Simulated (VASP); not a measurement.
# GaP4 (F-43m) in VASP: relaxation of cell and atoms with PBE

Aim: the relaxation of cell and atoms of GaP4 with PBE.

Everything below comes from runs of VASP 6.6.1. Logs are shortened: lines on timing, memory, paths and dates and some standing lists are left out, and cuts for length are marked.

## 1. The cell of the first run

It takes space group F-43m (No. 216, cubic). Conventional cell: a = 9.898 Å, b = 9.898 Å, c = 9.898 Å, α = 90.00°, β = 90.00°, γ = 90.00°. Within 3.8 Å of Ga (site symmetry -43m) lie 4 P at 2.91 Å. Within 3.0 Å of P (site symmetry 3m) lie 3 P at 2.25 Å and 1 Ga at 2.91 Å.

The cell was generated, and may not be a known phase.

## 2. Relaxation of cell and atoms, PBE

Contents of INCAR:

```
SYSTEM = GaP4
PREC = Accurate
ENCUT = 600
EDIFF = 1E-6
ISMEAR = 0
SIGMA = 0.1
LREAL = .FALSE.
LASPH = .TRUE.
NELM = 100
ALGO = Normal
ISIF = 3
LWAVE = .FALSE.
LCHARG = .FALSE.
GGA = PE
IBRION = 2
NSW = 100
EDIFFG = -0.01
```

Contents of KPOINTS:

```
Automatic mesh
0
G
  8 8 8
  0 0 0
```

Contents of POSCAR:

```
GaP4
1.0
    0.0000000000      4.9489439707      4.9489439707
    4.9489439707      0.0000000000      4.9489439707
    4.9489439707      4.9489439707      0.0000000000
Ga P
1 4
Direct
    0.5000000000      0.5000000000      0.5000000000
    0.6697843082      0.9906470755      0.6697843082
    0.6697843082      0.6697843082      0.6697843082
    0.9906470755      0.6697843082      0.6697843082
    0.6697843082      0.6697843082      0.9906470755
```

Potentials or basis: VASP PAW PBE potentials, release 64 (Ga_d, P).

Started as:

```
cat potpaw_PBE.64/Ga_d/POTCAR potpaw_PBE.64/P/POTCAR > POTCAR
mpirun -np 1 vasp_std > vasp.out
```

OUTCAR:

```text
SYSTEM = GaP4
   PREC = Accurate
   ENCUT = 600
   EDIFF = 1E-6
   ISMEAR = 0
   LREAL = .FALSE.
   LASPH = .TRUE.
   NELM = 100
   ISIF = 3
   GGA = PE
   IBRION = 2
   NSW = 100
   EDIFFG = -0.01

 ion  position               nearest neighbor table
   1  0.500  0.500  0.500-   2 2.91   4 2.91   5 2.91   3 2.91
   2  0.670  0.991  0.670-   3 2.25   4 2.25   5 2.25   1 2.91
   3  0.670  0.670  0.670-   2 2.25   4 2.25   5 2.25   1 2.91
   4  0.991  0.670  0.670-   2 2.25   3 2.25   5 2.25   1 2.91
   5  0.670  0.670  0.991-   2 2.25   3 2.25   4 2.25   1 2.91

  LATTYP: Found a face centered cubic cell.
 ALAT       =     9.8978879414

  Lattice vectors:

 A1 = (   0.0000000000,   4.9489439707,   4.9489439707)
 A2 = (   4.9489439707,   0.0000000000,   4.9489439707)
 A3 = (   4.9489439707,   4.9489439707,   0.0000000000)

Analysis of symmetry for initial positions (statically):
=====================================================================
 Subroutine PRICEL returns:
 Original cell was already a primitive cell.

 Routine SETGRP: Setting up the symmetry group for a
 face centered cubic supercell.

 Subroutine GETGRP returns: Found 24 space group operations
 (whereof 24 operations were pure point group operations)
 out of a pool of 48 trial point group operations.

The static configuration has the point symmetry T_d .

Analysis of symmetry for dynamics (positions and initial velocities):
=====================================================================
 Subroutine PRICEL returns:
 Original cell was already a primitive cell.

 Routine SETGRP: Setting up the symmetry group for a
 face centered cubic supercell.

 Subroutine GETGRP returns: Found 24 space group operations
 (whereof 24 operations were pure point group operations)
 out of a pool of 48 trial point group operations.

The dynamic configuration has the point symmetry T_d .

 Subroutine INISYM returns: Found 24 space group operations
 (whereof 24 operations are pure point group operations),
 and found     1 'primitive' translations

----------------------------------------------------------------------------------------

                                     Primitive cell

  volume of cell :     242.4195

  direct lattice vectors                    reciprocal lattice vectors
     0.000000000  4.948943971  4.948943971    -0.101031655  0.101031655  0.101031655
     4.948943971  0.000000000  4.948943971     0.101031655 -0.101031655  0.101031655
     4.948943971  4.948943971  0.000000000     0.101031655  0.101031655 -0.101031655

  length of vectors
     6.998863683  6.998863683  6.998863683     0.174991960  0.174991960  0.174991960

  position of ions in fractional coordinates (direct lattice)
     0.500000000  0.500000000  0.500000000
     0.669784308  0.990647076  0.669784308
     0.669784308  0.669784308  0.669784308
     0.990647076  0.669784308  0.669784308
     0.669784308  0.669784308  0.990647076

  ion indices of the primitive-cell ions
   primitive index   ion index
                 1           1
                 2           2
                 3           3
                 4           4
                 5           5

----------------------------------------------------------------------------------------

 KPOINTS: Automatic mesh

Automatic generation of k-mesh.
 Grid dimensions read from file:
 generate k-points for:    8    8    8

 Generating k-lattice:

  Cartesian coordinates                     Fractional coordinates (reciprocal lattice)
    -0.012628957  0.012628957  0.012628957     0.125000000  0.000000000  0.000000000
     0.012628957 -0.012628957  0.012628957     0.000000000  0.125000000  0.000000000
     0.012628957  0.012628957 -0.012628957     0.000000000  0.000000000  0.125000000

  Length of vectors
     0.021873995  0.021873995  0.021873995

  Shift w.r.t. Gamma in fractional coordinates (k-lattice)
     0.000000000  0.000000000  0.000000000

 Subroutine IBZKPT returns following result:
 ===========================================

 Found     29 irreducible k-points:

 Following reciprocal coordinates:
            Coordinates               Weight
  0.000000  0.000000  0.000000      1.000000
  0.125000  0.000000  0.000000      8.000000
  0.250000  0.000000  0.000000      8.000000
  0.375000  0.000000  0.000000      8.000000
  0.500000  0.000000  0.000000      4.000000
  0.125000  0.125000  0.000000      6.000000
[... 16 lines left out ...]
  0.500000  0.250000  0.125000     48.000000
 -0.375000  0.250000  0.125000     24.000000
 [... further k-points ...]
   k-points           NKPTS =     29   k-points in BZ     NKDIM =     29   number of bands    NBANDS=     20
   number of dos      NEDOS =    301   number of ions     NIONS =      5
   total plane-waves  NPLWV = 175616
   dimension x,y,z NGX =    56 NGY =   56 NGZ =   56
   dimension x,y,z NGXF=   112 NGYF=  112 NGZF=  112
   ions per type =               1   4
   NGX,Y,Z   is equivalent  to a cutoff of  13.30, 13.30, 13.30 a.u.
   NGXF,Y,Z  is equivalent  to a cutoff of  26.60, 26.60, 26.60 a.u.
 SYSTEM =  GaP4
   PREC   = accura    normal or accurate (medium, high low for compatibility)
   ISTART =      0    job   : 0-new  1-cont  2-samecut
   ICHARG =      2    charge: 1-file 2-atom 10-const
   ISPIN  =      1    spin polarized calculation?
   LNONCOLLINEAR =      F non collinear calculations
   LSORBIT =      F    spin-orbit coupling
   LASPH  =      T    aspherical Exc in radial PAW
   ENCUT  =  600.0 eV  44.10 Ry    6.64 a.u.  13.98 13.98 13.98*2*pi/ulx,y,z
   NELM   =    100;   NELMIN=  2; NELMDL= -5     # of ELM steps
   EDIFF  = 0.1E-05   stopping-criterion for ELM
   LREAL  =      F    real-space projection
   EDIFFG = -.1E-01   stopping-criterion for IOM
   NSW    =    100    number of steps for IOM
   IBRION =      2    ionic relax: 0-MD 1-quasi-New 2-CG
   NFREE  =      1    steps in history (QN), initial steepest desc. (CG)
   ISIF   =      3    stress and relaxation
   ISYM   =      2    0-nonsym 1-usesym 2-fastsym
   POTIM  = 0.5000    time-step for ionic-motion
   TEBEG  =    0.0;   TEEND  =   0.0 temperature during run
   PSTRESS=    0.0 pullay stress
   NELECT =      33.0000    total number of electrons
   NUPDOWN=      -1.0000    fix difference up-down
   EMIN   =  10.00;   EMAX   =-10.00  energy-range for DOS
   EFERMI =   0.00;   METHOD = LEGACY
   ISMEAR =     0;   SIGMA  =   0.10  broadening in eV -4-tet -1-fermi 0-gaus
   EFERMI_NEDOS =   21; number of points for ismear=-14 and -15
   IALGO  =     38    algorithm
   IMIX   =      4    mixing-type and parameters
     AMIX     =   0.40;   BMIX     =  1.00
     AMIX_MAG =   1.60;   BMIX_MAG =  1.00
  volume/ion in A,a.u.               =      48.48       327.19
  Fermi-wavevector in a.u.,A,eV,Ry     =   0.842152  1.591436  9.649515  0.709219
  Thomas-Fermi vector in A             =   1.956812
   LORBIT       =      0    0 simple, 1 ext, 2 COOP (PROOUT), +10 PAW based schemes
   GGA     = PE    functional components
   LHFCALC =     F    Hartree Fock is set to
   AEXX    =    0.0000 exact exchange contribution
   IVDW    =     0    specifies the selected vdW correction
   LEPSILON=     F    determine dielectric tensor
   LRPA    =     F    only Hartree local field effects (RPA)
 conjugate gradient relaxation of ions
 non-spin polarized calculation
 Gauss-broadening in eV      SIGMA  =   0.10
  energy-cutoff  :      600.00
  volume of cell :      242.42
 maximum number of plane-waves:      8144
   NGX = 27   NGY = 27   NGZ = 27

--------------------------------------- Ionic step        1  -------------------------------------------

 number of electron      33.0000014 magnetization

 Free energy of the ion-electron system (eV)
  ---------------------------------------------------
  ext. energy  EPLUGINS =         0.00000000
  ---------------------------------------------------
  free energy    TOTEN  =       -22.11165245 eV

  energy without entropy =      -22.09071383  energy(sigma->0) =      -22.10118314

------------------------ aborting loop because EDIFF is reached ----------------------------------------

  FORCE on cell =-STRESS in cart. coord.  units (eV):
  Direction    XX          YY          ZZ          XY          YZ          ZX
  --------------------------------------------------------------------------------------
  -------------------------------------------------------------------------------------
  Total       -0.1721763     -0.1721763     -0.1721763      0.0000000      0.0000000     -0.0000000
  in kB       -1.1379321     -1.1379321     -1.1379321      0.0000000      0.0000000     -0.0000000
  external PRESSURE =      -1.1379321 kB  Pullay stress =       0.0000000 kB
[... 180 lines left out ...]
  energy  without entropy=      -22.0918641126  energy(sigma->0) =      -22.10235762

--------------------------------------- Ionic step        6  -------------------------------------------

 number of electron      33.0000013 magnetization

 Free energy of the ion-electron system (eV)
  ---------------------------------------------------
  ext. energy  EPLUGINS =         0.00000000
  ---------------------------------------------------
  free energy    TOTEN  =       -22.11321786 eV

  energy without entropy =      -22.09203070  energy(sigma->0) =      -22.10262428

 E-fermi :   0.7270     XC(G=0):  -5.5968

 val. band max:        0.7077891353   @ k =   0.5000   0.2500   0.0000
 cond. band min:       0.7480990960   @ k =  -0.3750   0.3750   0.0000
 fundamental gap:      0.0403099607
 Fermi energy:         0.7269649220

 k-point     1 :       0.0000    0.0000    0.0000
  band No.  band energies     occupation
      1     -15.7256      2.00000
      2     -14.9658      2.00000
      3     -14.9658      2.00000
      4     -14.9658      2.00000
      5     -14.9544      2.00000
      6     -14.9544      2.00000
[... 12 lines left out ...]
     19       2.4365      0.00000
[... 513 lines left out ...]
      4     -14.9588      2.00000
      5     -14.9544      2.00000
      6     -14.9544      2.00000
[... 12 lines left out ...]
     19       1.1877      0.00000
     20       2.0585      0.00000

 [... further k-points ...]
[... 5 lines left out ...]
  --------------------------------------------------------------------------------------
  -------------------------------------------------------------------------------------
  Total        0.0494842      0.0494842      0.0494842      0.0000000     -0.0000000     -0.0000000
  in kB        0.3253676      0.3253676      0.3253676      0.0000000     -0.0000000     -0.0000000
  external PRESSURE =       0.3253676 kB  Pullay stress =       0.0000000 kB
[... 20 lines left out ...]
  FREE ENERGIE OF THE ION-ELECTRON SYSTEM (eV)
  ---------------------------------------------------
  free  energy   TOTEN  =       -22.1132178594 eV

  energy  without entropy=      -22.0920306971  energy(sigma->0) =      -22.10262428

 reached required accuracy - stopping structural energy minimisation
```

Run time: 7.3 min. Hardware: 1 thread of Intel Xeon 6975P-C (Granite Rapids), shared host; peak memory 0.55 GiB.

What came out:

| Item | Value |
| --- | --- |
| Free energy | -22.1132 eV |
| Relaxed volume | 48.73 Å³/atom |
| Relaxed cell | a = 7.011 Å, b = 7.011 Å, c = 7.011 Å, α = 60.00°, β = 60.00°, γ = 60.00° |
| Space group after relaxing (to 0.1 Å) | F-43m (No. 216) |
| Energy gained by relaxing | 0.3 meV/atom |
| Ionic steps | 6 |
| Pressure after relaxing | 0.0 GPa |
| Largest force after relaxing | 0.006 eV/Å |
| Band gap on the k mesh | zero (an odd number of electrons rules out a gap without spin polarisation) |

Forces in eV/Å, atoms in the order of the input:
```
Ga   0.000  0.000  0.000
P   -0.003  0.003 -0.003
P    0.003  0.003  0.003
P    0.003 -0.003 -0.003
P   -0.003 -0.003  0.003
```

The path:
```
step  energy change (eV)  largest force (eV/Å)  pressure (GPa)  volume (Å³)
   1              0.0000                0.1382           -0.11       242.42
   2              0.0006                0.1498            0.28       241.21
   3             -0.0010                0.0125            0.05       241.88
   4             -0.0010                0.0152            0.05       241.89
   5             -0.0012                0.0124            0.05       242.34
   6             -0.0016                0.0058            0.03       243.67
```

Final structure:
```yaml
crystal:
  lattice:
    - [0.00000, 4.95744, 4.95744]
    - [4.95744, 0.00000, 4.95744]
    - [4.95744, 4.95744, 0.00000]
  atoms:
    - { symbol: Ga, position: [0.50000, 0.50000, 0.50000] }
    - { symbol: P, position: [0.67017, 0.98948, 0.67017] }
    - { symbol: P, position: [0.67017, 0.67017, 0.67017] }
    - { symbol: P, position: [0.98948, 0.67017, 0.67017] }
    - { symbol: P, position: [0.67017, 0.67017, 0.98948] }
```

Caveat: an odd number of electrons without spin polarisation forces a metal; a magnetic or distorted state may lie lower.

The gap in the log of VASP goes by the Fermi energy; the results here count the filled bands.